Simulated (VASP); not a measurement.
# KBr in VASP: a series of runs

Aim: see how the results for KBr move with the level of theory and the settings. Levels: PBE, r2SCAN. Tasks: single point.

Program: VASP 6.6.1. These are calculated values, not measurements. Logs are shortened: lines on timing, memory, paths and dates and some standing lists are left out, and cuts for length are marked.

### Step 1. The cell of the first run

Symmetry: Fm-3m, No. 225, cubic system. The conventional cell has a = 6.499 Å, b = 6.499 Å, c = 6.499 Å, α = 90.00°, β = 90.00°, γ = 90.00°. K (site symmetry m-3m) has 6 Br at 3.25 Å within 4.3 Å. Br (site symmetry m-3m) has 6 K at 3.25 Å within 4.3 Å.

### Step 2. Single point, PBE (strain -1.6%)

The input, INCAR:

```
SYSTEM = KBr
PREC = Accurate
ENCUT = 520
EDIFF = 1E-7
ISMEAR = -1
SIGMA = 0.02
LREAL = .FALSE.
LASPH = .TRUE.
NELM = 60
ALGO = Normal
ISIF = 2
LWAVE = .FALSE.
LCHARG = .FALSE.
GGA = PE
NBANDS = 15
```

The input, KPOINTS:

```
Automatic mesh
0
G
  6 6 6
  0 0 0
```

The input, POSCAR:

```
KBr
1.0
    0.0000000000      3.2492694200      3.2492694200
    3.2492694200      0.0000000000      3.2492694200
    3.2492694200      3.2492694200      0.0000000000
K Br
1 1
Direct
    0.0000000000      0.0000000000      0.0000000000
    0.5000000000      0.5000000000      0.5000000000
```

Potentials or basis: VASP PAW PBE potentials, release 64 (K_sv, Br).

Command:

```bash
cat potpaw_PBE.64/K_sv/POTCAR potpaw_PBE.64/Br/POTCAR > POTCAR
mpirun -np 1 vasp_std > vasp.out
```

OUTCAR:

```text
SYSTEM = KBr
   PREC = Accurate
   ENCUT = 520
   EDIFF = 1E-7
   ISMEAR = -1
   LREAL = .FALSE.
   LASPH = .TRUE.
   NELM = 60
   ISIF = 2
   GGA = PE

 ion  position               nearest neighbor table
   1  0.000  0.000  0.000-   2 3.25   2 3.25   2 3.25   2 3.25   2 3.25   2 3.25
   2  0.500  0.500  0.500-   1 3.25   1 3.25   1 3.25   1 3.25   1 3.25   1 3.25

  LATTYP: Found a face centered cubic cell.
 ALAT       =     6.4985388400

  Lattice vectors:

 A1 = (   0.0000000000,   3.2492694200,   3.2492694200)
 A2 = (   3.2492694200,   0.0000000000,   3.2492694200)
 A3 = (   3.2492694200,   3.2492694200,   0.0000000000)

Analysis of symmetry for initial positions (statically):
=====================================================================
 Subroutine PRICEL returns:
 Original cell was already a primitive cell.

 Routine SETGRP: Setting up the symmetry group for a
 face centered cubic supercell.

 Subroutine GETGRP returns: Found 48 space group operations
 (whereof 48 operations were pure point group operations)
 out of a pool of 48 trial point group operations.

The static configuration has the point symmetry O_h .

Analysis of symmetry for dynamics (positions and initial velocities):
=====================================================================
 Subroutine PRICEL returns:
 Original cell was already a primitive cell.

 Routine SETGRP: Setting up the symmetry group for a
 face centered cubic supercell.

 Subroutine GETGRP returns: Found 48 space group operations
 (whereof 48 operations were pure point group operations)
 out of a pool of 48 trial point group operations.

The dynamic configuration has the point symmetry O_h .

 Subroutine INISYM returns: Found 48 space group operations
 (whereof 48 operations are pure point group operations),
 and found     1 'primitive' translations

----------------------------------------------------------------------------------------

                                     Primitive cell

  volume of cell :      68.6100

  direct lattice vectors                    reciprocal lattice vectors
     0.000000000  3.249269420  3.249269420    -0.153880745  0.153880745  0.153880745
     3.249269420  0.000000000  3.249269420     0.153880745 -0.153880745  0.153880745
     3.249269420  3.249269420  0.000000000     0.153880745  0.153880745 -0.153880745

  length of vectors
     4.595160882  4.595160882  4.595160882     0.266529269  0.266529269  0.266529269

  position of ions in fractional coordinates (direct lattice)
     0.000000000  0.000000000  0.000000000
     0.500000000  0.500000000  0.500000000

  ion indices of the primitive-cell ions
   primitive index   ion index
                 1           1
                 2           2

----------------------------------------------------------------------------------------

 KPOINTS: Automatic mesh

Automatic generation of k-mesh.
 Grid dimensions read from file:
 generate k-points for:    6    6    6

 Generating k-lattice:

  Cartesian coordinates                     Fractional coordinates (reciprocal lattice)
    -0.025646791  0.025646791  0.025646791     0.166666667  0.000000000  0.000000000
     0.025646791 -0.025646791  0.025646791     0.000000000  0.166666667  0.000000000
     0.025646791  0.025646791 -0.025646791     0.000000000  0.000000000  0.166666667

  Length of vectors
     0.044421545  0.044421545  0.044421545

  Shift w.r.t. Gamma in fractional coordinates (k-lattice)
     0.000000000  0.000000000  0.000000000

 Subroutine IBZKPT returns following result:
 ===========================================

 Found     16 irreducible k-points:

 Following reciprocal coordinates:
            Coordinates               Weight
  0.000000  0.000000  0.000000      1.000000
  0.166667  0.000000  0.000000      8.000000
  0.333333  0.000000  0.000000      8.000000
  0.500000  0.000000  0.000000      4.000000
  0.166667  0.166667  0.000000      6.000000
  0.333333  0.166667  0.000000     24.000000
[... 8 lines left out ...]
 -0.333333  0.333333  0.166667     24.000000
 -0.333333  0.500000  0.166667     12.000000
   k-points           NKPTS =     16   k-points in BZ     NKDIM =     16   number of bands    NBANDS=     15
   number of dos      NEDOS =    301   number of ions     NIONS =      2
   total plane-waves  NPLWV =  46656
   dimension x,y,z NGX =    36 NGY =   36 NGZ =   36
   dimension x,y,z NGXF=    72 NGYF=   72 NGZF=   72
   ions per type =               1   1
   NGX,Y,Z   is equivalent  to a cutoff of  13.02, 13.02, 13.02 a.u.
   NGXF,Y,Z  is equivalent  to a cutoff of  26.05, 26.05, 26.05 a.u.
 SYSTEM =  KBr
   PREC   = accura    normal or accurate (medium, high low for compatibility)
   ISTART =      0    job   : 0-new  1-cont  2-samecut
   ICHARG =      2    charge: 1-file 2-atom 10-const
   ISPIN  =      1    spin polarized calculation?
   LNONCOLLINEAR =      F non collinear calculations
   LSORBIT =      F    spin-orbit coupling
   LASPH  =      T    aspherical Exc in radial PAW
   ENCUT  =  520.0 eV  38.22 Ry    6.18 a.u.   8.54  8.54  8.54*2*pi/ulx,y,z
   NELM   =     60;   NELMIN=  2; NELMDL= -5     # of ELM steps
   EDIFF  = 0.1E-06   stopping-criterion for ELM
   LREAL  =      F    real-space projection
   EDIFFG = 0.1E-05   stopping-criterion for IOM
   NSW    =      0    number of steps for IOM
   IBRION =     -1    ionic relax: 0-MD 1-quasi-New 2-CG
   NFREE  =      0    steps in history (QN), initial steepest desc. (CG)
   ISIF   =      2    stress and relaxation
   ISYM   =      2    0-nonsym 1-usesym 2-fastsym
   POTIM  = 0.5000    time-step for ionic-motion
   TEBEG  =    0.0;   TEEND  =   0.0 temperature during run
   PSTRESS=    0.0 pullay stress
   NELECT =      16.0000    total number of electrons
   NUPDOWN=      -1.0000    fix difference up-down
   EMIN   =  10.00;   EMAX   =-10.00  energy-range for DOS
   EFERMI =   0.00;   METHOD = LEGACY
   ISMEAR =    -1;   SIGMA  =   0.02  broadening in eV -4-tet -1-fermi 0-gaus
   EFERMI_NEDOS =   21; number of points for ismear=-14 and -15
   IALGO  =     38    algorithm
   IMIX   =      4    mixing-type and parameters
     AMIX     =   0.40;   BMIX     =  1.00
     AMIX_MAG =   1.60;   BMIX_MAG =  1.00
  volume/ion in A,a.u.               =      34.30       231.50
  Fermi-wavevector in a.u.,A,eV,Ry     =   1.007672  1.904224 13.815389  1.015402
  Thomas-Fermi vector in A             =   2.140491
   LORBIT       =      0    0 simple, 1 ext, 2 COOP (PROOUT), +10 PAW based schemes
   GGA     = PE    functional components
   LHFCALC =     F    Hartree Fock is set to
   AEXX    =    0.0000 exact exchange contribution
   IVDW    =     0    specifies the selected vdW correction
   LEPSILON=     F    determine dielectric tensor
   LRPA    =     F    only Hartree local field effects (RPA)
 non-spin polarized calculation
  energy-cutoff  :      520.00
  volume of cell :       68.61
 maximum number of plane-waves:      1873
 NGX is ok and might be reduce to    36

 number of electron      16.0000001 magnetization

 Free energy of the ion-electron system (eV)
  ---------------------------------------------------
  ext. energy  EPLUGINS =         0.00000000
  ---------------------------------------------------
  free energy    TOTEN  =        -6.19078805 eV

  energy without entropy =       -6.19078805  energy(sigma->0) =       -6.19078805

 E-fermi :  -1.0189     XC(G=0):  -7.5583

 val. band max:       -1.5491152491   @ k =   0.0000   0.0000   0.0000
 cond. band min:       3.0131445148   @ k =   0.0000   0.0000   0.0000
 fundamental gap:      4.5622597639
 Fermi energy:        -1.0188527116

 k-point     1 :       0.0000    0.0000    0.0000
  band No.  band energies     occupation
      1     -29.2344      2.00000
      2     -13.9009      2.00000
      3     -12.7156      2.00000
      4     -12.7156      2.00000
      5     -12.7156      2.00000
      6      -1.5491      2.00000
      7      -1.5491      2.00000
      8      -1.5491      2.00000
      9       3.0131      0.00000
     10       6.0603      0.00000
     11       6.0603      0.00000
     12       6.0603      0.00000
     13       6.9135      0.00000
     14       6.9135      0.00000
     15      10.1710      0.00000

 k-point     2 :       0.1667    0.0000    0.0000
  band No.  band energies     occupation
      1     -29.2326      2.00000
      2     -13.9559      2.00000
      3     -12.7171      2.00000
      4     -12.7171      2.00000
      5     -12.6402      2.00000
      6      -1.9455      2.00000
      7      -1.6488      2.00000
      8      -1.6488      2.00000
      9       3.6982      0.00000
     10       5.9322      0.00000
     11       6.4002      0.00000
     12       6.4002      0.00000
     13       7.3006      0.00000
     14       7.3006      0.00000
     15      11.1052      0.00000

 k-point     3 :       0.3333    0.0000    0.0000
  band No.  band energies     occupation
      1     -29.2289      2.00000
      2     -14.0507      2.00000
      3     -12.7202      2.00000
      4     -12.7202      2.00000
      5     -12.5037      2.00000
      6      -2.5639      2.00000
      7      -1.8348      2.00000
      8      -1.8348      2.00000
      9       4.7878      0.00000
     10       6.2829      0.00000
     11       7.3110      0.00000
     12       7.3110      0.00000
     13       8.2735      0.00000
     14       8.2735      0.00000
     15      10.2129      0.00000

 k-point     4 :       0.5000    0.0000    0.0000
  band No.  band energies     occupation
      1     -29.2271      2.00000
      2     -14.0926      2.00000
      3     -12.7217      2.00000
      4     -12.7217      2.00000
      5     -12.4403      2.00000
      6      -2.8227      2.00000
      7      -1.9220      2.00000
      8      -1.9220      2.00000
      9       5.1402      0.00000
     10       6.8572      0.00000
     11       8.3377      0.00000
     12       8.3377      0.00000
     13       8.6741      0.00000
     14       8.6741      0.00000
     15       9.7092      0.00000
[... 163 lines left out ...]
 k-point    14 :       0.5000    0.3333    0.1667
  band No.  band energies     occupation
      1     -29.2267      2.00000
      2     -13.9652      2.00000
      3     -12.7630      2.00000
      4     -12.7410      2.00000
      5     -12.5806      2.00000
      6      -2.4821      2.00000
      7      -1.9500      2.00000
      8      -1.9273      2.00000
      9       5.2942      0.00000
     10       5.6980      0.00000
     11       7.4422      0.00000
     12       8.2763      0.00000
     13       8.3915      0.00000
     14       8.5585      0.00000
     15       9.6636      0.00000

 k-point    15 :      -0.3333    0.3333    0.1667
  band No.  band energies     occupation
      1     -29.2255      2.00000
      2     -13.9515      2.00000
      3     -12.7746      2.00000
      4     -12.7588      2.00000
      5     -12.5759      2.00000
      6      -2.4395      2.00000
      7      -2.1160      2.00000
      8      -1.9823      2.00000
      9       5.7312      0.00000
     10       6.1038      0.00000
     11       7.2008      0.00000
     12       7.7820      0.00000
     13       8.9265      0.00000
     14       9.2802      0.00000
     15       9.7251      0.00000

 k-point    16 :      -0.3333    0.5000    0.1667
  band No.  band energies     occupation
      1     -29.2250      2.00000
      2     -13.8711      2.00000
      3     -12.8087      2.00000
      4     -12.7755      2.00000
      5     -12.6447      2.00000
      6      -2.3013      2.00000
      7      -2.0676      2.00000
      8      -2.0269      2.00000
      9       5.0395      0.00000
     10       6.5639      0.00000
     11       6.8654      0.00000
     12       7.8723      0.00000
     13       8.5823      0.00000
     14       9.3977      0.00000
     15      10.0050      0.00000

------------------------ aborting loop because EDIFF is reached ----------------------------------------

  FORCE on cell =-STRESS in cart. coord.  units (eV):
  Direction    XX          YY          ZZ          XY          YZ          ZX
  --------------------------------------------------------------------------------------
  -------------------------------------------------------------------------------------
  Total        0.6996565      0.6996565      0.6996565      0.0000000      0.0000000     -0.0000000
  in kB       16.3383528     16.3383528     16.3383528      0.0000000      0.0000000     -0.0000000
  external PRESSURE =      16.3383528 kB  Pullay stress =       0.0000000 kB

 VOLUME and BASIS-vectors are now :
 -----------------------------------------------------------------------------
  energy-cutoff  :      520.00
  volume of cell :       68.61
      direct lattice vectors                 reciprocal lattice vectors
     0.000000000  3.249269420  3.249269420    -0.153880745  0.153880745  0.153880745
     3.249269420  0.000000000  3.249269420     0.153880745 -0.153880745  0.153880745
     3.249269420  3.249269420  0.000000000     0.153880745  0.153880745 -0.153880745

 POSITION                                       TOTAL-FORCE (eV/Angst)
 -----------------------------------------------------------------------------------
      0.00000      0.00000      0.00000         0.000000     -0.000000     -0.000000
      3.24927      3.24927      3.24927        -0.000000      0.000000      0.000000
 -----------------------------------------------------------------------------------
    total drift:                                0.000000      0.000000      0.000000

  FREE ENERGIE OF THE ION-ELECTRON SYSTEM (eV)
  ---------------------------------------------------
  free  energy   TOTEN  =        -6.1907880481 eV

  energy  without entropy=       -6.1907880481  energy(sigma->0) =       -6.19078805
```

It took 27 s on 1 thread of AMD EPYC 7R43 (Zen 3), shared host; peak memory 0.17 GiB.

Results:

```
Free energy            : -6.1908 eV
Pressure               : 1.6 GPa
Band gap on the k mesh : 4.56 eV
```

Caveat: the cell differs from its parent crystal (strain -1.6%).

### Step 3. Single point, r2SCAN (strain -1.6%)

POSCAR is that of step 2.

The input, INCAR.step1:

```
  ALGO = Normal
  EDIFF = 1E-4
  ENCUT = 520
  GGA = PE
  ISMEAR = 0
  LASPH = T
  LCHARG = F
  LREAL = F
  LWAVE = T
  NBANDS = 15
  NELM = 100
  PREC = Accurate
  SIGMA = 0.01
```

The input, INCAR.step2:

```
  ALGO = Normal
  EDIFF = 1E-6
  ENCUT = 520
  ISIF = 2
  ISMEAR = 0
  ISTART = 1
  LASPH = T
  LCHARG = F
  LMIXTAU = T
  LREAL = F
  LWAVE = F
  METAGGA = R2SCAN
  NBANDS = 15
  NELM = 100
  PREC = Accurate
  SIGMA = 0.01
```

The input, KPOINTS:

```
k-points
0
Gamma
  6 6 6
```

Potentials or basis: VASP PAW PBE potentials, release 64 (K_sv, Br).

Command:

```bash
cat potpaw_PBE.64/K_sv/POTCAR potpaw_PBE.64/Br/POTCAR > POTCAR
cp INCAR.step1 INCAR
mpirun -np 1 vasp_std > vasp.out
cp INCAR.step2 INCAR
mpirun -np 1 vasp_std > vasp.out
```

Run time: 1.8 min. Hardware: 1 thread of AMD EPYC 7R43 (Zen 3), shared host; peak memory 0.17 GiB.

The run converged. Its results:

```
Free energy            : -23.2385 eV
Pressure               : 0.9 GPa
Band gap on the k mesh : 5.22 eV
```

Levels at points of the mesh, in eV from the valence-band top:
| k point | band 4 | band 5 | band 6 | band 7 | band 8 | band 9 | band 10 | band 11 | band 12 | band 13 |
| --- | --- | --- | --- | --- | --- | --- | --- | --- | --- | --- |
| (0.00, 0.00, 0.00) | -11.50 | -11.50 | 0.00 | 0.00 | 0.00 | 5.22 | 8.24 | 8.24 | 8.24 | 9.25 |
| (0.50, 0.00, 0.00) | -11.50 | -11.22 | -1.26 | -0.37 | -0.37 | 7.23 | 9.04 | 10.65 | 10.65 | 10.96 |
| (0.50, 0.50, 0.00) | -11.54 | -11.54 | -0.87 | -0.31 | -0.31 | 6.30 | 8.21 | 10.28 | 10.41 | 10.74 |

Caveat: the cell differs from its parent crystal (strain -1.6%); the PAW data sets were made with another functional, which shifts forces and pressure a little.

(Part 1 of 2 ends here.)
